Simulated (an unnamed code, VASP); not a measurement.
Cu in VASP and in the unnamed code

POSCAR

```
Cu
1.0
   -1.4427933200      1.4427933200      1.3760814500
    1.4427933200     -1.4427933200      1.3760814500
    1.4427933200      1.4427933200     -1.3760814500
Cu
1
Direct
    0.0000000000      0.0000000000      0.0000000000
```

File INCAR.step1:

```
SYSTEM = Cu
ALGO = Normal ; EDIFF = 1E-5
ENCUT = 600 ; GGA = PE
ISMEAR = -1 ; LASPH = .True.
LCHARG = .False. ; LREAL = .False.
LWAVE = .True. ; NBANDS = 12
NELM = 60 ; PREC = Accurate
SIGMA = 0.05
```

Contents of INCAR.step2:

```
SYSTEM = Cu
AEXX = 0.25 ; ALGO = Normal
EDIFF = 1E-6 ; EDIFFG = -0.01
ENCUT = 600 ; GGA = PE
IBRION = 2 ; ISIF = 3
ISMEAR = -1 ; ISTART = 1
LASPH = .True. ; LCHARG = .False.
LHFCALC = .True. ; LREAL = .False.
LWAVE = .False. ; NELM = 60
NSW = 60 ; PREC = Accurate
PRECFOCK = Normal ; SIGMA = 0.05
```

KPOINTS

```
k-points
0
Gamma
  7 7 7
  0 0 0
```

Contents of input:

```
crystal:
  lattice:
    - [-1.44279332, 1.44279332, 1.37608145]
    - [1.44279332, -1.44279332, 1.37608145]
    - [1.44279332, 1.44279332, -1.37608145]
  atoms:
    - { symbol: Cu, position: [0.0, 0.0, 0.0] }
hamiltonian:
  xc: pbe0
  pseudopotentials: { kind: paw }
kpoints:
  mp_grid: { grid: [7, 7, 7] }
scf:
  occupations: { method: fermi_dirac, width: 0.05 }
output:
  forces: true
  stress: true
  eigenvalues: true
  write_density: true
  write_potential: true
  elf: true
  volumetric_format: npy
relax:
  f_tol: 0.01
  max_steps: 40
  cell: { stress_tol: 0.05 }
```

Alike in both runs: task relaxation of cell and atoms; functional PBE0; k mesh 7 × 7 × 7; occupations fermi-dirac, width 0.05 eV; no spin polarisation.

|  | VASP | unnamed code |
| --- | --- | --- |
| version | VASP 6.6.1 | unnamed code |
| potentials or method | VASP PAW PBE potentials, release 64 (Cu) | unnamed-code PAW |
| plane-wave cutoff (eV) | 600 | 420 |
| valence electrons in the cell | 11 | 19 |

|  | VASP | unnamed code | unnamed code less VASP |
| --- | --- | --- | --- |
| gap on the k mesh at the Fermi level, each at its own relaxed structure (eV) | none | none | - |
| relaxed volume (Å³/atom) | 12.09 | 12.04 | -0.043 |
| relaxed length of the cell vector where the two differ most in proportion (Å) | 2.514 | 2.511 | -0.0031 |

A gap of «none» marks a metal or a gap that the smearing closes. VASP's potentials hold 11 valence electrons a cell and the unnamed code's 19, so a difference there can come from the potentials and not from the codes.

The k mesh is coarse, so the values compare programs but aren't converged. Noted on the unnamed code's run: the plane-wave basis is chosen anew once the cell has moved, so the energies of steps on either side of that aren't comparable.

Time and hardware:

- unnamed code: 146 s of wall time on 1 NVIDIA H100 GPU, with 2 threads of an AMD EPYC 7R13 (Zen 3).

Each run was timed once on a host shared with other jobs, which can slow it. The unnamed code's time covers its whole relaxation, of 10 steps. The unnamed code was a development build.
